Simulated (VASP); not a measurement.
# Ca (Fm-3m) in VASP: notebook

Ca is run at these levels: PBE; tasks: single point.

All numbers are computed with VASP 6.6.1; they aren't measurements. Logs are shortened: lines on timing, memory, paths and dates and some standing lists are left out, and cuts for length are marked.

### Step 1. The cell of the first run

The structure is cubic, space group Fm-3m (No. 225). Conventional cell: a = 5.565 Å, b = 5.565 Å, c = 5.565 Å, α = 90.00°, β = 90.00°, γ = 90.00°. Ca (site symmetry m-3m) has 12 Ca at 3.94 Å within 5.2 Å.

### Step 2. Single point, PBE

INCAR reads:

```
ALGO = Normal
EDIFF = 1E-6
ENCUT = 500
GGA = PE
GGA_COMPAT = F
ISIF = 2
ISMEAR = -1
LASPH = T
LCHARG = T
LELF = T
LREAL = F
LVHAR = T
LWAVE = F
NBANDS = 11
NELM = 120
PREC = Accurate
SIGMA = 0.02
```

KPOINTS reads:

```
k-points
0
Gamma
  8 8 8
```

POSCAR reads:

```
Ca
1.0
    0.0000000000      2.7826758771      2.7826758771
    2.7826758771      0.0000000000      2.7826758771
    2.7826758771      2.7826758771      0.0000000000
Ca
1
Direct
    0.0000000000      0.0000000000      0.0000000000
```

Potentials or basis: VASP PAW PBE potentials, release 64 (Ca_sv).

Started as:

```sh
$ cat potpaw_PBE.64/Ca_sv/POTCAR > POTCAR
$ mpirun -np 1 vasp_std > vasp.out
```

OUTCAR:

```text
EDIFF = 1E-6
   ENCUT = 500
   GGA = PE
   ISIF = 2
   ISMEAR = -1
   LASPH = T
   LREAL = F
   NELM = 120
   PREC = Accurate

 ion  position               nearest neighbor table
   1  0.000  0.000  0.000-

  LATTYP: Found a face centered cubic cell.
 ALAT       =     5.5653517542

  Lattice vectors:

 A1 = (   0.0000000000,   2.7826758771,   2.7826758771)
 A2 = (   2.7826758771,   0.0000000000,   2.7826758771)
 A3 = (   2.7826758771,   2.7826758771,   0.0000000000)

Analysis of symmetry for initial positions (statically):
=====================================================================
 Subroutine PRICEL returns:
 Original cell was already a primitive cell.

 Routine SETGRP: Setting up the symmetry group for a
 face centered cubic supercell.

 Subroutine GETGRP returns: Found 48 space group operations
 (whereof 48 operations were pure point group operations)
 out of a pool of 48 trial point group operations.

The static configuration has the point symmetry O_h .

Analysis of symmetry for dynamics (positions and initial velocities):
=====================================================================
 Subroutine PRICEL returns:
 Original cell was already a primitive cell.

 Routine SETGRP: Setting up the symmetry group for a
 face centered cubic supercell.

 Subroutine GETGRP returns: Found 48 space group operations
 (whereof 48 operations were pure point group operations)
 out of a pool of 48 trial point group operations.

The dynamic configuration has the point symmetry O_h .

 Subroutine INISYM returns: Found 48 space group operations
 (whereof 48 operations are pure point group operations),
 and found     1 'primitive' translations

----------------------------------------------------------------------------------------

                                     Primitive cell

  volume of cell :      43.0941

  direct lattice vectors                    reciprocal lattice vectors
     0.000000000  2.782675877  2.782675877    -0.179683162  0.179683162  0.179683162
     2.782675877  0.000000000  2.782675877     0.179683162 -0.179683162  0.179683162
     2.782675877  2.782675877  0.000000000     0.179683162  0.179683162 -0.179683162

  length of vectors
     3.935297965  3.935297965  3.935297965     0.311220366  0.311220366  0.311220366

  position of ions in fractional coordinates (direct lattice)
     0.000000000  0.000000000  0.000000000

  ion indices of the primitive-cell ions
   primitive index   ion index
                 1           1

----------------------------------------------------------------------------------------

 KPOINTS: k-points

Automatic generation of k-mesh.
 Grid dimensions read from file:
 generate k-points for:    8    8    8

 Generating k-lattice:

  Cartesian coordinates                     Fractional coordinates (reciprocal lattice)
    -0.022460395  0.022460395  0.022460395     0.125000000  0.000000000  0.000000000
     0.022460395 -0.022460395  0.022460395     0.000000000  0.125000000  0.000000000
     0.022460395  0.022460395 -0.022460395     0.000000000  0.000000000  0.125000000

  Length of vectors
     0.038902546  0.038902546  0.038902546

  Shift w.r.t. Gamma in fractional coordinates (k-lattice)
     0.000000000  0.000000000  0.000000000

 Subroutine IBZKPT returns following result:
 ===========================================

 Found     29 irreducible k-points:

 Following reciprocal coordinates:
            Coordinates               Weight
  0.000000  0.000000  0.000000      1.000000
  0.125000  0.000000  0.000000      8.000000
  0.250000  0.000000  0.000000      8.000000
  0.375000  0.000000  0.000000      8.000000
  0.500000  0.000000  0.000000      4.000000
  0.125000  0.125000  0.000000      6.000000
[... 16 lines left out ...]
  0.500000  0.250000  0.125000     48.000000
 -0.375000  0.250000  0.125000     24.000000
 [... further k-points ...]
   k-points           NKPTS =     29   k-points in BZ     NKDIM =     29   number of bands    NBANDS=     11
   number of dos      NEDOS =    301   number of ions     NIONS =      1
   total plane-waves  NPLWV =  27000
   dimension x,y,z NGX =    30 NGY =   30 NGZ =   30
   dimension x,y,z NGXF=    60 NGYF=   60 NGZF=   60
   ions per type =               1
   NGX,Y,Z   is equivalent  to a cutoff of  12.67, 12.67, 12.67 a.u.
   NGXF,Y,Z  is equivalent  to a cutoff of  25.35, 25.35, 25.35 a.u.
 SYSTEM =  unknown system
   PREC   = accura    normal or accurate (medium, high low for compatibility)
   ISTART =      0    job   : 0-new  1-cont  2-samecut
   ICHARG =      2    charge: 1-file 2-atom 10-const
   ISPIN  =      1    spin polarized calculation?
   LNONCOLLINEAR =      F non collinear calculations
   LSORBIT =      F    spin-orbit coupling
   LASPH  =      T    aspherical Exc in radial PAW
   ENCUT  =  500.0 eV  36.75 Ry    6.06 a.u.   7.17  7.17  7.17*2*pi/ulx,y,z
   NELM   =    120;   NELMIN=  2; NELMDL= -5     # of ELM steps
   EDIFF  = 0.1E-05   stopping-criterion for ELM
   LREAL  =      F    real-space projection
   EDIFFG = 0.1E-04   stopping-criterion for IOM
   NSW    =      0    number of steps for IOM
   IBRION =     -1    ionic relax: 0-MD 1-quasi-New 2-CG
   NFREE  =      0    steps in history (QN), initial steepest desc. (CG)
   ISIF   =      2    stress and relaxation
   ISYM   =      2    0-nonsym 1-usesym 2-fastsym
   POTIM  = 0.5000    time-step for ionic-motion
   TEBEG  =    0.0;   TEEND  =   0.0 temperature during run
   PSTRESS=    0.0 pullay stress
   NELECT =      10.0000    total number of electrons
   NUPDOWN=      -1.0000    fix difference up-down
   EMIN   =  10.00;   EMAX   =-10.00  energy-range for DOS
   EFERMI =   0.00;   METHOD = LEGACY
   ISMEAR =    -1;   SIGMA  =   0.02  broadening in eV -4-tet -1-fermi 0-gaus
   EFERMI_NEDOS =   21; number of points for ismear=-14 and -15
   IALGO  =     38    algorithm
   IMIX   =      4    mixing-type and parameters
     AMIX     =   0.40;   BMIX     =  1.00
     AMIX_MAG =   1.60;   BMIX_MAG =  1.00
  volume/ion in A,a.u.               =      43.09       290.81
  Fermi-wavevector in a.u.,A,eV,Ry     =   1.006010  1.901083 13.769854  1.012056
  Thomas-Fermi vector in A             =   2.138725
   LORBIT       =      0    0 simple, 1 ext, 2 COOP (PROOUT), +10 PAW based schemes
   GGA     = PE    functional components
   LHFCALC =     F    Hartree Fock is set to
   AEXX    =    0.0000 exact exchange contribution
   IVDW    =     0    specifies the selected vdW correction
   LEPSILON=     F    determine dielectric tensor
   LRPA    =     F    only Hartree local field effects (RPA)
 non-spin polarized calculation
  energy-cutoff  :      500.00
  volume of cell :       43.09
 maximum number of plane-waves:      1108
 NGX is ok and might be reduce to    30

 number of electron      10.0000000 magnetization

 number of electron       9.9999998 magnetization

 Free energy of the ion-electron system (eV)
  ---------------------------------------------------
  ext. energy  EPLUGINS =         0.00000000
  ---------------------------------------------------
  free energy    TOTEN  =        -1.92876578 eV

  energy without entropy =       -1.92651450  energy(sigma->0) =       -1.92764014

 E-fermi :   1.8127     XC(G=0):  -7.6702

 val. band max:        1.7952378224   @ k =  -0.3750   0.2500   0.1250
 cond. band min:       1.9009978876   @ k =   0.5000   0.1250   0.0000
 fundamental gap:      0.1057600652
 Fermi energy:         1.8127203797

 k-point     1 :       0.0000    0.0000    0.0000
  band No.  band energies     occupation
      1     -40.1804      2.00000
      2     -21.1001      2.00000
      3     -21.1001      2.00000
      4     -21.1001      2.00000
      5      -2.1106      2.00000
      6       4.1908      0.00000
      7       4.1908      0.00000
      8       4.1908      0.00000
      9       5.2349      0.00000
     10       5.2349      0.00000
     11      10.9055      0.00000

 k-point     2 :       0.1250    0.0000    0.0000
  band No.  band energies     occupation
      1     -40.1786      2.00000
      2     -21.1191      2.00000
      3     -21.1028      2.00000
      4     -21.1028      2.00000
      5      -1.8497      2.00000
      6       3.9211      0.00000
      7       4.2793      0.00000
      8       4.2793      0.00000
      9       5.1649      0.00000
     10       5.1649      0.00000
     11      10.9950      0.00000

 k-point     3 :       0.2500    0.0000    0.0000
  band No.  band energies     occupation
      1     -40.1743      2.00000
      2     -21.1646      2.00000
      3     -21.1091      2.00000
      4     -21.1091      2.00000
      5      -1.1069      2.00000
      6       3.2863      0.00000
      7       4.3221      0.00000
      8       4.3221      0.00000
      9       5.2459      0.00000
     10       5.2459      0.00000
     11       9.1320      0.00000

 k-point     4 :       0.3750    0.0000    0.0000
  band No.  band energies     occupation
      1     -40.1699      2.00000
      2     -21.2096      2.00000
      3     -21.1154      2.00000
      4     -21.1154      2.00000
      5      -0.0184      2.00000
      6       2.4656      0.00000
      7       4.1636      0.00000
      8       4.1636      0.00000
      9       5.6603      0.00000
     10       5.6603      0.00000
     11       7.5752      0.00000
[... 239 lines left out ...]
 k-point    22 :       0.3750    0.2500    0.1250
  band No.  band energies     occupation
      1     -40.1711      2.00000
      2     -21.1758      2.00000
      3     -21.1325      2.00000
      4     -21.1171      2.00000
      5      -0.4828      2.00000
      6       3.0800      0.00000
      7       3.8312      0.00000
      8       4.7322      0.00000
      9       4.8617      0.00000
     10       5.7564      0.00000
     11       9.1479      0.00000

 k-point    23 :       0.5000    0.2500    0.1250
  band No.  band energies     occupation
      1     -40.1676      2.00000
      2     -21.2001      2.00000
      3     -21.1467      2.00000
      4     -21.1246      2.00000
      5       0.5487      2.00000
      6       2.5791      0.00000
      7       3.4279      0.00000
      8       4.5769      0.00000
      9       5.4086      0.00000
     10       6.1260      0.00000
     11       7.5541      0.00000

 k-point    24 :      -0.3750    0.2500    0.1250
  band No.  band energies     occupation
      1     -40.1661      2.00000
      2     -21.2105      2.00000
      3     -21.1512      2.00000
      4     -21.1287      2.00000
      5       1.5548      1.99999
      6       1.7952      1.41121
      7       3.3699      0.00000
      8       4.4825      0.00000
      9       5.7459      0.00000
     10       6.2917      0.00000
     11       6.7170      0.00000

 [... further k-points ...]

------------------------ aborting loop because EDIFF is reached ----------------------------------------

  FORCE on cell =-STRESS in cart. coord.  units (eV):
  Direction    XX          YY          ZZ          XY          YZ          ZX
  --------------------------------------------------------------------------------------
  -------------------------------------------------------------------------------------
  Total       -0.1071301     -0.1071301     -0.1071301      0.0000000      0.0000000     -0.0000000
  in kB       -3.9829437     -3.9829437     -3.9829437      0.0000000      0.0000000     -0.0000000
  external PRESSURE =      -3.9829437 kB  Pullay stress =       0.0000000 kB

 VOLUME and BASIS-vectors are now :
 -----------------------------------------------------------------------------
  energy-cutoff  :      500.00
  volume of cell :       43.09
      direct lattice vectors                 reciprocal lattice vectors
     0.000000000  2.782675877  2.782675877    -0.179683162  0.179683162  0.179683162
     2.782675877  0.000000000  2.782675877     0.179683162 -0.179683162  0.179683162
     2.782675877  2.782675877  0.000000000     0.179683162  0.179683162 -0.179683162

 POSITION                                       TOTAL-FORCE (eV/Angst)
 -----------------------------------------------------------------------------------
      0.00000      0.00000      0.00000        -0.000000      0.000000      0.000000
 -----------------------------------------------------------------------------------
    total drift:                               -0.000000     -0.000000      0.000000

  FREE ENERGIE OF THE ION-ELECTRON SYSTEM (eV)
  ---------------------------------------------------
  free  energy   TOTEN  =        -1.9287657798 eV

  energy  without entropy=       -1.9265144981  energy(sigma->0) =       -1.92764014
```

Run time: 20 s. Hardware: 1 thread of Intel Xeon 8481C, shared host; peak memory 0.16 GiB.

What came out:

| Quantity | Value |
| --- | --- |
| Free energy | -1.9288 eV |
| Pressure | -0.4 GPa |
| Band gap on the k mesh | zero (bands 5 and 6 overlap by 0.39 eV) |

Levels at points of the mesh, in eV from the Fermi level:
```csv
k point,band 1,band 2,band 3,band 4,band 5,band 6,band 7,band 8,band 9,band 10
"(0.00, 0.00, 0.00)",-41.99,-22.91,-22.91,-22.91,-3.92,2.38,2.38,2.38,3.42,3.42
"(0.50, 0.00, 0.00)",-41.98,-23.04,-22.93,-22.93,-0.91,-0.11,2.27,2.27,4.09,4.09
"(0.50, 0.50, 0.00)",-41.98,-23.03,-22.96,-22.96,-0.37,0.66,0.99,4.08,4.27,4.27
```

### Step 3. Single point, PBE

This run uses another cell than the first one, of 42.06 Å³/atom.

INCAR reads:

```
SYSTEM = Ca
PREC = Accurate
ENCUT = 500
EDIFF = 1E-6
ISMEAR = -1
SIGMA = 0.02
LREAL = .FALSE.
LASPH = .TRUE.
NELM = 120
ALGO = Normal
ISIF = 2
LWAVE = .FALSE.
LCHARG = .FALSE.
GGA = PE
NBANDS = 11
GGA_COMPAT = .FALSE.
```

KPOINTS reads:

```
Automatic mesh
0
G
  6 6 6
  0 0 0
```

POSCAR reads:

```
Ca
1.0
    0.0000000000      2.7603262376      2.7603262376
    2.7603262376      0.0000000000      2.7603262376
    2.7603262376      2.7603262376      0.0000000000
Ca
1
Direct
    0.0000000000      0.0000000000      0.0000000000
```

Potentials or basis: VASP PAW PBE potentials, release 64 (Ca_sv).

Started as:

```sh
$ cat potpaw_PBE.64/Ca_sv/POTCAR > POTCAR
$ mpirun -np 1 vasp_std > vasp.out
```

OUTCAR:

```text
SYSTEM = Ca
   PREC = Accurate
   ENCUT = 500
   EDIFF = 1E-6
   ISMEAR = -1
   LREAL = .FALSE.
   LASPH = .TRUE.
   NELM = 120
   ISIF = 2
   GGA = PE

 ion  position               nearest neighbor table
   1  0.000  0.000  0.000-

  LATTYP: Found a face centered cubic cell.
 ALAT       =     5.5206524752

  Lattice vectors:

 A1 = (   0.0000000000,   2.7603262376,   2.7603262376)
 A2 = (   2.7603262376,   0.0000000000,   2.7603262376)
[... 393 lines left out ...]
      9       6.2644      0.00000
     10       6.7539      0.00000
     11       7.2912      0.00000

------------------------ aborting loop because EDIFF is reached ----------------------------------------

  FORCE on cell =-STRESS in cart. coord.  units (eV):
  Direction    XX          YY          ZZ          XY          YZ          ZX
  --------------------------------------------------------------------------------------
  -------------------------------------------------------------------------------------
  Total       -0.0420578     -0.0420578     -0.0420578     -0.0000000      0.0000000     -0.0000000
  in kB       -1.6019394     -1.6019394     -1.6019394     -0.0000000      0.0000000     -0.0000000
  external PRESSURE =      -1.6019394 kB  Pullay stress =       0.0000000 kB

 VOLUME and BASIS-vectors are now :
 -----------------------------------------------------------------------------
  energy-cutoff  :      500.00
  volume of cell :       42.06
      direct lattice vectors                 reciprocal lattice vectors
     0.000000000  2.760326238  2.760326238    -0.181138009  0.181138009  0.181138009
     2.760326238  0.000000000  2.760326238     0.181138009 -0.181138009  0.181138009
     2.760326238  2.760326238  0.000000000     0.181138009  0.181138009 -0.181138009

 POSITION                                       TOTAL-FORCE (eV/Angst)
 -----------------------------------------------------------------------------------
      0.00000      0.00000      0.00000        -0.000000     -0.000000     -0.000000
 -----------------------------------------------------------------------------------
    total drift:                               -0.000000     -0.000000     -0.000000

  FREE ENERGIE OF THE ION-ELECTRON SYSTEM (eV)
  ---------------------------------------------------
  free  energy   TOTEN  =        -1.9051230039 eV

  energy  without entropy=       -1.9019027606  energy(sigma->0) =       -1.90351288
```

OSZICAR:

```text
N       E                     dE             d eps       ncg     rms          rms(c)
DAV:   1     0.665726803494E+02    0.66573E+02   -0.50579E+03   352   0.802E+02
DAV:   2    -0.160073046516E+00   -0.66733E+02   -0.66158E+02   388   0.206E+02
DAV:   3    -0.182207265296E+01   -0.16620E+01   -0.16375E+01   559   0.310E+01
DAV:   4    -0.191438365476E+01   -0.92311E-01   -0.91889E-01   444   0.444E+00
DAV:   5    -0.191605184378E+01   -0.16682E-02   -0.16680E-02   494   0.516E-01    0.229E+00
DAV:   6    -0.190800176137E+01    0.80501E-02   -0.11807E-02   434   0.119E+00    0.141E+00
DAV:   7    -0.190559527768E+01    0.24065E-02   -0.17961E-02   379   0.158E+00    0.116E-01
DAV:   8    -0.190511225809E+01    0.48302E-03   -0.21801E-03   397   0.444E-01    0.238E-02
DAV:   9    -0.190512327087E+01   -0.11013E-04   -0.12437E-04   540   0.823E-02    0.561E-03
DAV:  10    -0.190512300392E+01    0.26695E-06   -0.57684E-06   440   0.231E-02
   1 F= -.19051230E+01 E0= -.19035129E+01  d E =-.322024E-02
```

Run time: 5 s. Hardware: 1 thread of Intel Xeon 8481C, shared host; peak memory 0.15 GiB.

What came out:

| Item | Value |
| --- | --- |
| Free energy | -1.9051 eV |
| Pressure | -0.2 GPa |
| Band gap on the k mesh | zero (bands 5 and 6 overlap by 0.16 eV) |

The gap in the log of VASP goes by the Fermi energy; the results here count the filled bands.